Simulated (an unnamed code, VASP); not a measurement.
**One calculation of Ga2AsP, two programs**

```
P Ga As
1.0
     3.97901    0.00000    0.00000
     0.00000    3.97901    0.00000
     0.00000    0.00000   11.23188
P Ga As
2 4 2
Cartesian
  1.9895 0.0000 1.3519
  0.0000 1.9895 9.8800
  1.9895 1.9895 0.0000
  0.0000 0.0000 8.5290
  1.9895 1.9895 5.6159
  0.0000 0.0000 2.7029
  1.9895 0.0000 7.0717
  0.0000 1.9895 4.1602
```

Alike in both runs: task single point; functional PBE; k mesh 6 × 6 × 2; no spin polarisation.

|  | VASP | unnamed code |
| --- | --- | --- |
| version | VASP 6.6.1 | unnamed code |
| potentials or method | VASP PAW PBE potentials, release 64 (P, Ga_d, As) | plane waves, PAW |
| plane-wave cutoff (eV) | 520 | 420 |
| occupations | gaussian, width 0.01 eV | fixed |
| valence electrons in the cell | 72 | 92 |

The unnamed code gave:

```
gap on the k mesh at the Fermi level (eV) : 0.81
pressure (GPa)                            : 0.0
rms of the force components (eV/Å)        : 0.000
```

**Question.** What did VASP give for the same quantities?

**Answer.** gap on the k mesh at the Fermi level (eV): 0.81; pressure (GPa): 0.1; rms of the force components (eV/Å): 0.004.

VASP's potentials hold 72 valence electrons a cell and the unnamed code's 92, so a difference there can come from the potentials and not from the codes.

How long it took:

- unnamed code: 12 s of wall time on 2 threads of an Arm Neoverse V1, started by `dft run input.yaml --threads 2 --pin off --max-ram 3686MiB --backend cpu --events-out ev --progress --plain --runs-dir out`.

Each time is that of a single run on a shared host, so it is rough. A time includes anything else that the run computed. The unnamed code was a development build. These times show the scale of the cost.
